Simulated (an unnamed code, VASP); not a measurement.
# One calculation of Ga2AgAs2, two programs

File INCAR:

```
SYSTEM = Ga2AgAs2
ALGO = Normal
DIPOL = 0.5 0.5 0.329
EDIFF = 1E-7
ENCUT = 520
GGA = PE
IDIPOL = 3
ISIF = 2
ISMEAR = 0
ISPIN = 2
IVDW = 12
LASPH = .TRUE.
LCHARG = .FALSE.
LDIPOL = .TRUE.
LMAXMIX = 4
LORBIT = 11
LREAL = .FALSE.
LWAVE = .FALSE.
MAGMOM = 0 0 0 0 1
NBANDS = 36
NELM = 150
PREC = Accurate
SIGMA = 0.05
```

KPOINTS

```
k-points
0
G
  7 7 1
  0 0 0
```

Contents of POSCAR:

```
Ga2AgAs2
1.0
    4.0137031117      0.0000000000      0.0000000000
    0.0000000000      4.0137031117      0.0000000000
    0.0000000000      0.0000000000     21.6700524369
As Ga Ag
2 2 1
Direct
    0.0000000000      0.5000000000      0.1845865400
    0.5000000000      0.0000000000      0.3212717630
    0.5000000000      0.5000000000      0.2500713074
    0.0000000000      0.0000000000      0.3862497546
    0.0000000000      0.5000000000      0.5016163421
```

Input for the unnamed code:

```yaml
crystal:
  lattice:
    - [4.0137031117, 0.0, 0.0]
    - [0.0, 4.0137031117, 0.0]
    - [0.0, 0.0, 21.6700524369]
  atoms:
    - { symbol: As, position: [0.0, 0.5, 0.18458654] }
    - { symbol: Ga, position: [0.5, 0.5, 0.2500713074] }
    - { symbol: As, position: [0.5, 0.0, 0.321271763] }
    - { symbol: Ga, position: [0.0, 0.0, 0.3862497546] }
    - { symbol: Ag, position: [0.0, 0.5, 0.5016163421], spin: 1.0 }
basis:
  ecutwfc: 420
kpoints:
  mp_grid: { grid: [7, 7, 1] }
hamiltonian:
  xc: pbe
  pseudopotentials: { kind: paw, paw: { folder: soft_1 } }
  dispersion: d3bj
scf:
  occupations: { method: gaussian, width: 0.05 }
output:
  forces: true
  eigenvalues: true
  populations: true
magnetization:
  spin_polarized: true
efield:
  axis: 3
  dipole_correction: true
  ramp_width: 0.04
```

Alike in both runs: task single point; functional PBE; dispersion D3(BJ); k mesh 7 × 7 × 1; occupations gaussian, width 0.05 eV; collinear spin.

```csv
,VASP,unnamed code
version,VASP 6.6.1,unnamed code
potentials or method,"VASP PAW PBE potentials, release 64 (As, Ga_d, Ag)","scalar-relativistic, plane waves, PAW"
plane-wave cutoff (eV),520,420
valence electrons in the cell,47,75
```

|  | VASP | unnamed code | unnamed code less VASP |
| --- | --- | --- | --- |
| gap on the k mesh at the Fermi level (eV) | none | none | - |
| rms of the force components (eV/Å) | 0.296 | 0.294 | -0.0021 |
| net moment per atom (μB) | 0.03 | 0.03 | 0.000 |
| size of the moment on the site where the two differ most (μB) | 0.06 | 0.05 | -0.003 |

Site moments also hang on the region over which each program counts them. A gap of «none» marks a metal or a gap that the smearing closes. VASP's potentials hold 47 valence electrons a cell and the unnamed code's 75, so a difference there can come from the potentials and not from the codes.

Run times:

|  | unnamed code | VASP |
| --- | --- | --- |
| wall time | 145 s | not given |
| run on | 1 thread | 1 core |
| processor | Arm Neoverse N1 | Intel Xeon 8259CL |
| launch command | `dft run input.yaml --threads 1 --pin off --max-ram 3072MiB --backend cpu --events-out ev --progress --plain --runs-dir out` | `mpirun -np 1 vasp_std > vasp.out` |

Each run was timed once on a host shared with other jobs, which can slow it. A time includes anything else that the run computed. The unnamed code was a development build. These times show the scale of the cost.
